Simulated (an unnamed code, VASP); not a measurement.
## Sn: VASP beside the unnamed code

The input INCAR:

```
SYSTEM = Sn
  PREC = Accurate
  ENCUT = 400
  EDIFF = 1E-8
  ISMEAR = -1
  SIGMA = 0.03
  LREAL = .FALSE.
  LASPH = .TRUE.
  NELM = 120
  ALGO = Normal
  ISIF = 2
  LWAVE = .FALSE.
  LCHARG = .FALSE.
  GGA = CA
  LEFG = .TRUE.
  NBANDS = 21
  GGA_COMPAT = .FALSE.
```

KPOINTS

```
regular mesh
0
G
  9 9 9
  0 0 0
```

The input POSCAR:

```
Sn
1.0
    0.0000000000      3.3105120000      3.2456000000
    3.3105120000      0.0000000000      3.2456000000
    3.3105120000      3.3105120000      0.0000000000
Sn
2
Direct
    0.5000000000      0.5000000000      0.5000000000
    0.7500000000      0.7500000000      0.7500000000
```

Input for the unnamed code:

```yaml
crystal:
  lattice:
    - [0.0, 3.310512, 3.2456]
    - [3.310512, 0.0, 3.2456]
    - [3.310512, 3.310512, 0.0]
  atoms:
    - { symbol: Sn, position: [0.5, 0.5, 0.5] }
    - { symbol: Sn, position: [0.75, 0.75, 0.75] }
kpoints:
  mp_grid: { grid: [9, 9, 9] }
scf:
  occupations: { method: fermi_dirac, width: 0.03 }
hamiltonian:
  xc: lda
  pseudopotentials: { kind: all_electron, datasets: crystal }
output:
  forces: true
  stress: true
  eigenvalues: true
  efg: { contact_densities: true }
```

Change from the starting cell: equal xx and yy strain of +2 %, crystal datasets.

Alike in both runs: task electric field gradients; functional LDA; k mesh 9 × 9 × 9; occupations fermi-dirac, width 0.03 eV; no spin polarisation.

|  | VASP | unnamed code |
| --- | --- | --- |
| version | VASP 6.6.1 | unnamed code |
| potentials or method | VASP PAW LDA potentials, release 64 (Sn_d), cutoff 400 eV | all-electron PAW with datasets made for the crystal, scalar-relativistic |

```tsv
	VASP	unnamed code	unnamed code less VASP
pressure (GPa)	-1.9	-1.9	+0.03
traceless stress, the component that is largest in VASP (GPa)	0.37	0.36	-0.005
size of Vzz on the site where it differs most (V/Å²)	4.7	5.2	+0.52
```

LDA's correlation is that of Perdew and Zunger in VASP and of Perdew and Wang (1992) in the unnamed code. The unnamed code ran all-electron here, and VASP with PAW potentials.

Cost of the runs:

|  | VASP | unnamed code |
| --- | --- | --- |
| wall time | not given | 11 s |
| run on | 1 core | 1 thread |
| processor | Intel Xeon 8259CL | Arm Neoverse V1 |
| launch command | `mpirun -np 1 vasp_std > vasp.out` | `dft run input.yaml --threads 1 --pin off --max-ram 3072MiB --backend cpu --events-out ev --progress --plain --runs-dir out` |

Each run was timed once on a host shared with other jobs, which can slow it. A run may also have computed things that aren't shown. The unnamed code was a development build. These times show the scale of the cost.
